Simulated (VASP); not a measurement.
# MgS (Fm-3m) in VASP: notebook

MgS is run at these levels: LDA; tasks: single point.

Program: VASP 6.6.1. These are calculated values, not measurements. Logs are shortened: lines on timing, memory, paths and dates and some standing lists are left out, and cuts for length are marked.

## 1. The cell of the first run

It takes space group Fm-3m (No. 225, cubic). Conventional cell: a = 5.130 Å, b = 5.130 Å, c = 5.130 Å, α = 90.00°, β = 90.00°, γ = 90.00°. Mg (site symmetry m-3m) has 6 S at 2.56 Å within 3.4 Å. S (site symmetry m-3m) has 6 Mg at 2.56 Å within 3.4 Å.

## 2. Single point, LDA

INCAR

```
SYSTEM = MgS
ALGO     = Normal         ! electronic algorithm
EDIFF    = 1E-6           ! SCF threshold, eV
ENCUT    = 600            ! plane-wave cutoff, eV
GGA_COMPAT= .FALSE.      
ISIF     = 2              ! what is computed and relaxed
ISMEAR   = 0              ! smearing method
LASPH    = .TRUE.         ! aspherical terms in the spheres
LCHARG   = .TRUE.         ! write CHGCAR
LELF     = .TRUE.         ! ELF
LREAL    = .FALSE.        ! projectors in reciprocal space
LVHAR    = .TRUE.       
LWAVE    = .FALSE.        ! write WAVECAR
NBANDS   = 16             ! bands
NELM     = 120            ! most SCF steps
PREC     = Accurate       ! precision mode
SIGMA    = 0.02           ! smearing width, eV
```

KPOINTS

```
k-points
0
G
  6 6 6
  0 0 0
```

POSCAR

```
MgS
1.0
    3.6272393725      0.0000000000      0.0000000000
    0.0000000000      3.6272393725      0.0000000000
    0.0000000000      0.0000000000      5.1296911568
Mg S
2 2
Direct
    0.0000000000      0.0000000000      0.0000000000
    0.5000000000      0.5000000000      0.5000000000
    0.5000000000      0.5000000000      0.0000000000
    0.0000000000      0.0000000000      0.5000000000
```

Potentials or basis: VASP PAW LDA potentials, release 64 (Mg, S).

Launch:

```sh
cat potpaw_LDA.64/Mg/POTCAR potpaw_LDA.64/S/POTCAR > POTCAR
mpirun -np 1 vasp_std > vasp.out
```

OUTCAR:

```text
SYSTEM = MgS
   EDIFF = 1E-6
   ENCUT = 600
   ISIF = 2
   ISMEAR = 0
   LASPH = .TRUE.
   LREAL = .FALSE.
   NELM = 120
   PREC = Accurate

 ion  position               nearest neighbor table
   1  0.000  0.000  0.000-   3 2.56   3 2.56   3 2.56   3 2.56   4 2.56   4 2.56   2 3.63   2 3.63
                             2 3.63   2 3.63   2 3.63   2 3.63   2 3.63   2 3.63
   2  0.500  0.500  0.500-   4 2.56   4 2.56   4 2.56   4 2.56   3 2.56   3 2.56   1 3.63   1 3.63
                             1 3.63   1 3.63   1 3.63   1 3.63   1 3.63   1 3.63
   3  0.500  0.500  0.000-   1 2.56   1 2.56   1 2.56   1 2.56   2 2.56   2 2.56
   4  0.000  0.000  0.500-   2 2.56   2 2.56   2 2.56   2 2.56   1 2.56   1 2.56

  LATTYP: Found a simple tetragonal cell.
 ALAT       =     3.6272393725
 C/A-ratio  =     1.4142135740

  Lattice vectors:

 A1 = (   3.6272393725,   0.0000000000,   0.0000000000)
 A2 = (   0.0000000000,   3.6272393725,   0.0000000000)
 A3 = (   0.0000000000,   0.0000000000,   5.1296911568)

Analysis of symmetry for initial positions (statically):
=====================================================================
 Subroutine PRICEL returns following result:

  LATTYP: Found a face centered cubic cell.
 ALAT       =     5.1296911357

  Lattice vectors:

 A1 = (  -1.8136196862,  -1.8136196862,  -2.5648455784)
 A2 = (   1.8136196862,  -1.8136196862,  -2.5648455784)
 A3 = (   0.0000000000,  -3.6272393725,   0.0000000000)

   2 primitive cells build up your supercell.

 Routine SETGRP: Setting up the symmetry group for a
 simple tetragonal supercell.

 Subroutine GETGRP returns: Found 16 space group operations
 (whereof 16 operations were pure point group operations)
 out of a pool of 16 trial point group operations.

The static configuration has the point symmetry D_4h.

Analysis of symmetry for dynamics (positions and initial velocities):
=====================================================================
 Subroutine PRICEL returns following result:

  LATTYP: Found a face centered cubic cell.
 ALAT       =     5.1296911357

  Lattice vectors:

 A1 = (  -1.8136196862,  -1.8136196862,  -2.5648455784)
 A2 = (   1.8136196862,  -1.8136196862,  -2.5648455784)
 A3 = (   0.0000000000,  -3.6272393725,   0.0000000000)

   2 primitive cells build up your supercell.

 Routine SETGRP: Setting up the symmetry group for a
 simple tetragonal supercell.

 Subroutine GETGRP returns: Found 16 space group operations
 (whereof 16 operations were pure point group operations)
 out of a pool of 16 trial point group operations.

The dynamic configuration has the point symmetry D_4h.

 Subroutine INISYM returns: Found 16 space group operations
 (whereof 16 operations are pure point group operations),
 and found     2 'primitive' translations

----------------------------------------------------------------------------------------

                                     Primitive cell

  volume of cell :      33.7453

  direct lattice vectors                    reciprocal lattice vectors
    -1.813619686 -1.813619686 -2.564845578    -0.275691758  0.000000000 -0.194943510
     1.813619686 -1.813619686 -2.564845578     0.275691758  0.000000000 -0.194943510
     0.000000000 -3.627239372  0.000000000    -0.000000000 -0.275691758  0.194943510

  length of vectors
     3.627239387  3.627239387  3.627239372     0.337652066  0.337652066  0.337652066

  position of ions in fractional coordinates (direct lattice)
     0.000000000  0.000000000  0.000000000
     0.500000000  0.500000000  0.500000000

  ion indices of the primitive-cell ions
   primitive index   ion index
                 1           1
                 2           4

----------------------------------------------------------------------------------------

 KPOINTS: k-points

Automatic generation of k-mesh.
 Grid dimensions read from file:
 generate k-points for:    6    6    6

 Generating k-lattice:

  Cartesian coordinates                     Fractional coordinates (reciprocal lattice)
     0.045948626  0.000000000  0.000000000     0.166666667  0.000000000  0.000000000
     0.000000000  0.045948626  0.000000000     0.000000000  0.166666667  0.000000000
     0.000000000  0.000000000  0.032490585     0.000000000  0.000000000  0.166666667

  Length of vectors
     0.045948626  0.045948626  0.032490585

  Shift w.r.t. Gamma in fractional coordinates (k-lattice)
     0.000000000  0.000000000  0.000000000

 Subroutine IBZKPT returns following result:
 ===========================================

 Found     40 irreducible k-points:

 Following reciprocal coordinates:
            Coordinates               Weight
  0.000000  0.000000  0.000000      1.000000
  0.166667  0.000000  0.000000      4.000000
  0.333333  0.000000  0.000000      4.000000
  0.500000  0.000000  0.000000      2.000000
  0.166667  0.166667  0.000000      4.000000
  0.333333  0.166667  0.000000      8.000000
[... 16 lines left out ...]
  0.333333  0.000000  0.333333      8.000000
  0.500000  0.000000  0.333333      4.000000
 [... further k-points ...]
   k-points           NKPTS =     40   k-points in BZ     NKDIM =     40   number of bands    NBANDS=     16
   number of dos      NEDOS =    301   number of ions     NIONS =      4
   total plane-waves  NPLWV =  37800
   dimension x,y,z NGX =    30 NGY =   30 NGZ =   42
   dimension x,y,z NGXF=    60 NGYF=   60 NGZF=   84
   ions per type =               2   2
   NGX,Y,Z   is equivalent  to a cutoff of  13.75, 13.75, 13.61 a.u.
   NGXF,Y,Z  is equivalent  to a cutoff of  27.50, 27.50, 27.22 a.u.
 SYSTEM =  MgS
   PREC   = accura    normal or accurate (medium, high low for compatibility)
   ISTART =      0    job   : 0-new  1-cont  2-samecut
   ICHARG =      2    charge: 1-file 2-atom 10-const
   ISPIN  =      1    spin polarized calculation?
   LNONCOLLINEAR =      F non collinear calculations
   LSORBIT =      F    spin-orbit coupling
   LASPH  =      T    aspherical Exc in radial PAW
   ENCUT  =  600.0 eV  44.10 Ry    6.64 a.u.   7.24  7.24 10.25*2*pi/ulx,y,z
   NELM   =    120;   NELMIN=  2; NELMDL= -5     # of ELM steps
   EDIFF  = 0.1E-05   stopping-criterion for ELM
   LREAL  =      F    real-space projection
   EDIFFG = 0.1E-04   stopping-criterion for IOM
   NSW    =      0    number of steps for IOM
   IBRION =     -1    ionic relax: 0-MD 1-quasi-New 2-CG
   NFREE  =      0    steps in history (QN), initial steepest desc. (CG)
   ISIF   =      2    stress and relaxation
   ISYM   =      2    0-nonsym 1-usesym 2-fastsym
   POTIM  = 0.5000    time-step for ionic-motion
   TEBEG  =    0.0;   TEEND  =   0.0 temperature during run
   PSTRESS=    0.0 pullay stress
   NELECT =      16.0000    total number of electrons
   NUPDOWN=      -1.0000    fix difference up-down
   EMIN   =  10.00;   EMAX   =-10.00  energy-range for DOS
   EFERMI =   0.00;   METHOD = LEGACY
   ISMEAR =     0;   SIGMA  =   0.02  broadening in eV -4-tet -1-fermi 0-gaus
   EFERMI_NEDOS =   21; number of points for ismear=-14 and -15
   IALGO  =     38    algorithm
   IMIX   =      4    mixing-type and parameters
     AMIX     =   0.40;   BMIX     =  1.00
     AMIX_MAG =   1.60;   BMIX_MAG =  1.00
  volume/ion in A,a.u.               =      16.87       113.86
  Fermi-wavevector in a.u.,A,eV,Ry     =   1.013212  1.914693 13.967718  1.026598
  Thomas-Fermi vector in A             =   2.146367
   LORBIT       =      0    0 simple, 1 ext, 2 COOP (PROOUT), +10 PAW based schemes
   GGA     = CA    functional components
   LHFCALC =     F    Hartree Fock is set to
   AEXX    =    0.0000 exact exchange contribution
   IVDW    =     0    specifies the selected vdW correction
   LEPSILON=     F    determine dielectric tensor
   LRPA    =     F    only Hartree local field effects (RPA)
 non-spin polarized calculation
 Gauss-broadening in eV      SIGMA  =   0.02
  energy-cutoff  :      600.00
  volume of cell :       67.49
 maximum number of plane-waves:      2316
 NGX is ok and might be reduce to    30

 number of electron      16.0000001 magnetization

 Free energy of the ion-electron system (eV)
  ---------------------------------------------------
  ext. energy  EPLUGINS =         0.00000000
  ---------------------------------------------------
  free energy    TOTEN  =       -19.18300554 eV

  energy without entropy =      -19.18300554  energy(sigma->0) =      -19.18300554

 E-fermi :   4.0846     XC(G=0): -10.1647

 val. band max:        3.9749155136   @ k =   0.0000   0.0000   0.0000
 cond. band min:       6.6226702555   @ k =   0.0000   0.0000   0.0000
 fundamental gap:      2.6477547419
 Fermi energy:         4.0845735119

 k-point     1 :       0.0000    0.0000    0.0000
  band No.  band energies     occupation
      1      -8.9174      2.00000
      2      -7.0563      2.00000
      3      -0.5076      2.00000
      4       2.1682      2.00000
      5       2.1682      2.00000
      6       3.9746      2.00000
[... 8 lines left out ...]
     15      14.2836      0.00000
     16      14.2837      0.00000

 k-point     2 :       0.1667    0.0000    0.0000
  band No.  band energies     occupation
      1      -8.7238      2.00000
      2      -7.0405      2.00000
      3      -0.2729      2.00000
      4       1.2127      2.00000
      5       2.3228      2.00000
      6       2.8170      2.00000
[... 8 lines left out ...]
     15      13.0586      0.00000
     16      14.0704      0.00000

 k-point     3 :       0.3333    0.0000    0.0000
  band No.  band energies     occupation
      1      -8.2019      2.00000
      2      -7.1322      2.00000
      3       0.0992      2.00000
      4       0.4088      2.00000
      5       1.1187      2.00000
      6       2.6533      2.00000
[... 8 lines left out ...]
     15      12.8678      0.00000
     16      12.9783      0.00000
[... 362 lines left out ...]
 k-point    23 :       0.3333    0.0000    0.3333
  band No.  band energies     occupation
      1      -7.9293      2.00000
      2      -7.3851      2.00000
      3      -0.7315      2.00000
      4      -0.0946      2.00000
      5       2.2546      2.00000
      6       2.9762      2.00000
[... 8 lines left out ...]
     15      13.4666      0.00000
     16      13.5225      0.00000

 k-point    24 :       0.5000    0.0000    0.3333
  band No.  band energies     occupation
      1      -7.4927      2.00000
      2      -7.4927      2.00000
      3      -0.9547      2.00000
      4      -0.9547      2.00000
      5       2.9216      2.00000
      6       2.9216      2.00000
[... 8 lines left out ...]
     15      14.4394      0.00000
     16      14.4394      0.00000

 [... further k-points ...]

------------------------ aborting loop because EDIFF is reached ----------------------------------------

  FORCE on cell =-STRESS in cart. coord.  units (eV):
  Direction    XX          YY          ZZ          XY          YZ          ZX
  --------------------------------------------------------------------------------------
  -------------------------------------------------------------------------------------
  Total       -0.2357428     -0.2357428     -0.2578593      0.0000000      0.0000000     -0.0000000
  in kB       -5.5963565     -5.5963565     -6.1213847      0.0000000      0.0000000     -0.0000000
  external PRESSURE =      -5.7713659 kB  Pullay stress =       0.0000000 kB

 VOLUME and BASIS-vectors are now :
 -----------------------------------------------------------------------------
  energy-cutoff  :      600.00
  volume of cell :       67.49
      direct lattice vectors                 reciprocal lattice vectors
     3.627239373  0.000000000  0.000000000     0.275691758  0.000000000  0.000000000
     0.000000000  3.627239373  0.000000000     0.000000000  0.275691758  0.000000000
     0.000000000  0.000000000  5.129691157     0.000000000  0.000000000  0.194943510

 POSITION                                       TOTAL-FORCE (eV/Angst)
 -----------------------------------------------------------------------------------
      0.00000      0.00000      0.00000        -0.000000     -0.000000     -0.000000
      1.81362      1.81362      2.56485        -0.000000     -0.000000     -0.000000
      1.81362      1.81362      0.00000         0.000000      0.000000      0.000000
      0.00000      0.00000      2.56485        -0.000000     -0.000000     -0.000000
 -----------------------------------------------------------------------------------
    total drift:                                0.000000      0.000000      0.000000

  FREE ENERGIE OF THE ION-ELECTRON SYSTEM (eV)
  ---------------------------------------------------
  free  energy   TOTEN  =       -19.1830055398 eV

  energy  without entropy=      -19.1830055398  energy(sigma->0) =      -19.18300554
```

Run time: 55 s. Hardware: 1 thread of Intel Xeon 8481C, shared host; peak memory 0.19 GiB.

What came out:

- Free energy: -19.1830 eV
- Pressure: -0.6 GPa
- Band gap on the k mesh: 2.65 eV

Levels at points of the mesh, in eV from the valence-band top:
| k point | band 4 | band 5 | band 6 | band 7 | band 8 | band 9 | band 10 | band 11 | band 12 | band 13 |
| --- | --- | --- | --- | --- | --- | --- | --- | --- | --- | --- |
| (0.00, 0.00, 0.00) | -1.81 | -1.81 | 0.00 | 0.00 | 0.00 | 2.65 | 3.84 | 4.12 | 7.81 | 7.81 |
| (0.50, 0.00, 0.00) | -3.92 | -2.52 | -2.52 | -0.69 | -0.69 | 5.56 | 5.56 | 7.72 | 7.72 | 7.86 |
| (0.50, 0.50, 0.00) | -4.48 | -1.81 | -1.81 | -1.81 | -1.81 | 2.65 | 2.65 | 4.12 | 4.12 | 12.22 |
| (0.00, 0.00, 0.50) | -2.68 | -1.05 | -1.05 | -1.05 | -1.05 | 4.97 | 4.97 | 5.39 | 5.39 | 8.32 |
| (0.50, 0.00, 0.50) | -5.14 | -0.65 | -0.65 | -0.64 | -0.64 | 4.44 | 4.44 | 6.79 | 6.79 | 6.79 |
| (0.50, 0.50, 0.50) | -3.47 | -3.47 | -3.47 | -2.54 | -2.54 | 5.25 | 5.25 | 7.90 | 7.90 | 7.90 |

A k mesh can miss the band edges.

## 3. Single point, LDA

INCAR

```
SYSTEM = MgS
ALGO = Normal ; EDIFF = 1E-6
ENCUT = 600 ; GGA = CA
GGA_COMPAT = .FALSE. ; ISIF = 2
ISMEAR = 0 ; LASPH = .TRUE.
LCHARG = .FALSE. ; LREAL = .FALSE.
LWAVE = .FALSE. ; NBANDS = 16
NELM = 120 ; PREC = Accurate
SIGMA = 0.02
```

KPOINTS is that of step 2.

POSCAR is that of step 2.

Potentials or basis: VASP PAW LDA potentials, release 64 (Mg, S).

Launch:

```sh
cat potpaw_LDA.64/Mg/POTCAR potpaw_LDA.64/S/POTCAR > POTCAR
mpirun -np 1 vasp_std > vasp.out
```

It took 72 s on 1 thread of Intel Xeon 8481C, shared host; peak memory 0.19 GiB.

The run converged. Its results:

```yaml
Free_energy: -19.1830 eV
Pressure: -0.6 GPa
Band_gap_on_the_k_mesh: 2.65 eV
```

Levels at points of the mesh, in eV from the valence-band top:
| k point | band 5 | band 6 | band 7 | band 8 | band 9 | band 10 | band 11 | band 12 |
| --- | --- | --- | --- | --- | --- | --- | --- | --- |
| (0.00, 0.00, 0.00) | -1.81 | 0.00 | 0.00 | 0.00 | 2.65 | 3.84 | 4.12 | 7.81 |
| (0.50, 0.00, 0.00) | -2.52 | -2.52 | -0.69 | -0.69 | 5.56 | 5.56 | 7.72 | 7.72 |
| (0.50, 0.50, 0.00) | -1.81 | -1.81 | -1.81 | -1.81 | 2.65 | 2.65 | 4.12 | 4.12 |
| (0.00, 0.00, 0.50) | -1.05 | -1.05 | -1.05 | -1.05 | 4.97 | 4.97 | 5.39 | 5.39 |
| (0.50, 0.00, 0.50) | -0.65 | -0.65 | -0.64 | -0.64 | 4.44 | 4.44 | 6.79 | 6.79 |
| (0.50, 0.50, 0.50) | -3.47 | -3.47 | -2.54 | -2.54 | 5.25 | 5.25 | 7.90 | 7.90 |

A k mesh can miss the band edges.
